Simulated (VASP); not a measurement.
# Ti in VASP: further runs, part 2 of 2

VASP 6.6.1.

## (3) Single point, PBE (normal strain along x -0.0700, normal strain along y +0.0233)

Contents of INCAR:

```
SYSTEM = Ti
PREC = Accurate ; ENCUT = 520
EDIFF = 1E-6 ; ISMEAR = 0
SIGMA = 0.15 ; LREAL = .FALSE.
LASPH = .TRUE. ; NELM = 60
ALGO = Fast ; ISIF = 2
LWAVE = .FALSE. ; LCHARG = .FALSE.
GGA = PE ; NBANDS = 12
```

Contents of KPOINTS:

```
Automatic mesh
0
G
  18 18 18
  0 0 0
```

Contents of POSCAR:

```
Ti
1.0
    0.0000000000      2.1037599532      2.0558584513
    1.9119483597      0.0000000000      2.0558584513
    1.9119483597      2.1037599532      0.0000000000
Ti
1
Direct
    0.0000000000      0.0000000000      0.0000000000
```

Potentials or basis: VASP PAW PBE potentials, release 64 (Ti_sv).

The run is started by

```sh
cat potpaw_PBE.64/Ti_sv/POTCAR > POTCAR
mpirun -np 1 vasp_std > vasp.out
```

OUTCAR:

```text
SYSTEM = Ti
   PREC = Accurate
   ENCUT = 520
   EDIFF = 1E-6
   ISMEAR = 0
   LREAL = .FALSE.
   LASPH = .TRUE.
   NELM = 60
   ISIF = 2
   GGA = PE

 ion  position               nearest neighbor table
   1  0.000  0.000  0.000-

  LATTYP: Found a face centered orthorhombic cell.
 ALAT       =     3.8238967194
 B/A-ratio  =     1.0752688172
 C/A-ratio  =     1.1003225806

  Lattice vectors:

 A1 = (   0.0000000000,   2.1037599532,  -2.0558584513)
 A2 = (   1.9119483597,   2.1037599532,   0.0000000000)
 A3 = (   1.9119483597,   0.0000000000,  -2.0558584513)

Analysis of symmetry for initial positions (statically):
=====================================================================
 Subroutine PRICEL returns:
 Original cell was already a primitive cell.

 Routine SETGRP: Setting up the symmetry group for a
 face centered orthorhombic supercell.

 Subroutine GETGRP returns: Found  8 space group operations
 (whereof  8 operations were pure point group operations)
 out of a pool of  8 trial point group operations.

The static configuration has the point symmetry D_2h.

Analysis of symmetry for dynamics (positions and initial velocities):
=====================================================================
 Subroutine PRICEL returns:
 Original cell was already a primitive cell.

 Routine SETGRP: Setting up the symmetry group for a
 face centered orthorhombic supercell.

 Subroutine GETGRP returns: Found  8 space group operations
 (whereof  8 operations were pure point group operations)
 out of a pool of  8 trial point group operations.

The dynamic configuration has the point symmetry D_2h.

 Subroutine INISYM returns: Found  8 space group operations
 (whereof  8 operations are pure point group operations),
 and found     1 'primitive' translations

[... 114 lines left out ...]
  Fermi-wavevector in a.u.,A,eV,Ry     =   1.471081  2.779941 29.444106  2.164081
  Thomas-Fermi vector in A             =   2.586260
   LORBIT       =      0    0 simple, 1 ext, 2 COOP (PROOUT), +10 PAW based schemes
   GGA     = PE    functional components
   LHFCALC =     F    Hartree Fock is set to
   AEXX    =    0.0000 exact exchange contribution
   IVDW    =     0    specifies the selected vdW correction
   LEPSILON=     F    determine dielectric tensor
   LRPA    =     F    only Hartree local field effects (RPA)
 non-spin polarized calculation
 RMM-DIIS sequential band-by-band and
 Gauss-broadening in eV      SIGMA  =   0.15
  energy-cutoff  :      520.00
  volume of cell :       16.54
 maximum number of plane-waves:       459
 NGX is ok and might be reduce to    24

 number of electron      12.0000002 magnetization

 Free energy of the ion-electron system (eV)
  ---------------------------------------------------
  ext. energy  EPLUGINS =         0.00000000
  ---------------------------------------------------
  free energy    TOTEN  =        -7.76512932 eV

  energy without entropy =       -7.74421359  energy(sigma->0) =       -7.75467145

 E-fermi :   8.7330     XC(G=0): -11.7304

 val. band max:        8.7321403320   @ k =   0.5000   0.3333   0.1667
 cond. band min:       8.7329923016   @ k =   0.1111  -0.3333   0.0556
 fundamental gap:      0.0008519696
 Fermi energy:         8.7329786216

 k-point     1 :       0.0000    0.0000    0.0000
  band No.  band energies     occupation
      1     -47.8771      2.00000
      2     -23.6811      2.00000
      3     -23.6741      2.00000
      4     -23.6665      2.00000
      5       2.5425      2.00000
      6       9.3683      0.00000
      7       9.5825      0.00000
      8      10.1219      0.00000
      9      10.9610      0.00000
     10      11.7369      0.00000
     11      24.3956      0.00000
     12      28.0083      0.00000
[... 331 lines left out ...]
 k-point    24 :      -0.2222    0.0556    0.0000
  band No.  band energies     occupation
      1     -47.8033      2.00000
      2     -24.0580      2.00000
      3     -23.7613      2.00000
      4     -23.6987      2.00000
      5       4.3842      2.00000
      6       8.8012      0.52013
      7       9.6084      0.00000
      8      10.3044      0.00000
      9      11.2138      0.00000
     10      11.6857      0.00000
     11      22.5149      0.00000
     12      24.9857      0.00000

 [... further k-points ...]
[... 5 lines left out ...]
  --------------------------------------------------------------------------------------
  -------------------------------------------------------------------------------------
  Total        0.7412816      0.4388238      0.5108767      0.0000000      0.0000000      0.0000000
  in kB       71.8122052     42.5113772     49.4915588      0.0000000      0.0000000      0.0000000
  external PRESSURE =      54.6050471 kB  Pullay stress =       0.0000000 kB

 VOLUME and BASIS-vectors are now :
 -----------------------------------------------------------------------------
  energy-cutoff  :      520.00
  volume of cell :       16.54
      direct lattice vectors                 reciprocal lattice vectors
     0.000000000  2.103759953  2.055858451    -0.261513339  0.237669701  0.243207405
     1.911948360  0.000000000  2.055858451     0.261513339 -0.237669701  0.243207405
     1.911948360  2.103759953  0.000000000     0.261513339  0.237669701 -0.243207405

 POSITION                                       TOTAL-FORCE (eV/Angst)
 -----------------------------------------------------------------------------------
      0.00000      0.00000      0.00000         0.000000      0.000000     -0.000000
 -----------------------------------------------------------------------------------
    total drift:                                0.000000      0.000000     -0.000000

  FREE ENERGIE OF THE ION-ELECTRON SYSTEM (eV)
  ---------------------------------------------------
  free  energy   TOTEN  =        -7.7651293153 eV

  energy  without entropy=       -7.7442135858  energy(sigma->0) =       -7.75467145
```

stdout:

```text
POSCAR found type information on POSCAR Ti
 POSCAR found :  1 types and       1 ions
 scaLAPACK will be used
 LDA part: xc-table for (Slater+PW92), standard interpolation
 POSCAR, INCAR and KPOINTS ok, starting setup
 FFT: planning ... GRIDC
 FFT: planning ... GRID_SOFT
 FFT: planning ... GRID
 WAVECAR not read
 entering main loop
WARNING in EDDRMM: call to ZHEGV failed, returncode =   6  3      8
WARNING in EDDRMM: call to ZHEGV failed, returncode =   6  3      6
WARNING in EDDRMM: call to ZHEGV failed, returncode =   6  3      6
WARNING in EDDRMM: call to ZHEGV failed, returncode =   6  3      6
WARNING in EDDRMM: call to ZHEGV failed, returncode =   8  4     11
WARNING in EDDRMM: call to ZHEGV failed, returncode =   8  4     11
WARNING in EDDRMM: call to ZHEGV failed, returncode =   8  4     11
WARNING in EDDRMM: call to ZHEGV failed, returncode =   8  4     11
WARNING in EDDRMM: call to ZHEGV failed, returncode =   6  3      6
WARNING in EDDRMM: call to ZHEGV failed, returncode =   6  3      5
WARNING in EDDRMM: call to ZHEGV failed, returncode =   6  3     11
WARNING in EDDRMM: call to ZHEGV failed, returncode =   8  4      5
WARNING in EDDRMM: call to ZHEGV failed, returncode =   6  3      7
WARNING in EDDRMM: call to ZHEGV failed, returncode =   6  3      9
```

Run time: 2.4 min. Hardware: 1 thread of Intel Xeon Platinum 8488C (Sapphire Rapids), shared host; peak memory 0.28 GiB.

Results:

```
Free energy            : -7.7651 eV
Pressure               : 5.5 GPa
Band gap on the k mesh : zero (bands 6 and 7 overlap by 1.47 eV)
```

Stress tensor (GPa, compression positive):
```
7.18 0.00 0.00
0.00 4.25 0.00
0.00 0.00 4.95
```

Caveat: the cell differs from its parent crystal (normal strain along x -0.0700, normal strain along y +0.0233); the cell stands under pressure.
